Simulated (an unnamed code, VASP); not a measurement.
## Two plane-wave programs on Ir4Ru

```xyz
10
Lattice="2.7464 0.0000 0.0000 -1.3732 2.3785 0.0000 0.0000 0.0000 22.0812" Properties=species:S:1:pos:R:3 pbc="T T T"
Ru    0.0000    1.5857    5.5203
Ru    1.3732    0.7928   16.5609
Ir    0.0000    1.5857   14.4041
Ir    0.0000    1.5857   18.7177
Ir    0.0000    1.5857    1.1155
Ir    0.0000    1.5857    9.9251
Ir    1.3732    0.7928   20.9657
Ir    1.3732    0.7928    3.3635
Ir    1.3732    0.7928    7.6771
Ir    1.3732    0.7928   12.1561
```

Alike in both runs: functional PBE; k mesh 18 × 18 × 2; occupations fermi-dirac, width 0.15 eV; no spin polarisation.

The unnamed code relaxed the structure, and its values are those at the end. VASP's run is a single point on that final structure, the one shown.

```csv
,VASP,unnamed code
version,VASP 6.6.1,unnamed code
potentials or method,"VASP PAW PBE potentials, release 64 (Ru_pv, Ir)","scalar-relativistic, plane waves, PAW"
plane-wave cutoff (eV),500,420
valence electrons in the cell,100,168
```

```csv
,VASP,unnamed code,unnamed code less VASP
gap on the k mesh at the Fermi level (eV),none,none,-
pressure (GPa),0.3,0.0,-0.34
rms of the force components (eV/Å),0.007,0.000,-0.0065
```

A gap of «none» marks a metal or a gap that the smearing closes. With one functional, cell and mesh, what is left measures potentials, basis and numerics. VASP's potentials hold 100 valence electrons a cell and the unnamed code's 168, so a difference there can come from the potentials and not from the codes.

Neither program's run includes spin-orbit coupling.

How long it took:

- unnamed code: 102 s of wall time on 4 threads of an Intel Xeon Platinum 8259CL (Skylake/Cascade Lake), started by `dft run input.yaml --threads 4 --pin off --max-ram 8192MiB --backend cpu --events-out ev --progress --plain --runs-dir out`.

Each time is that of a single run on a shared host, so it is rough. The unnamed code's time covers its whole relaxation, of 6 steps. The unnamed code was a development build. These times show the scale of the cost.
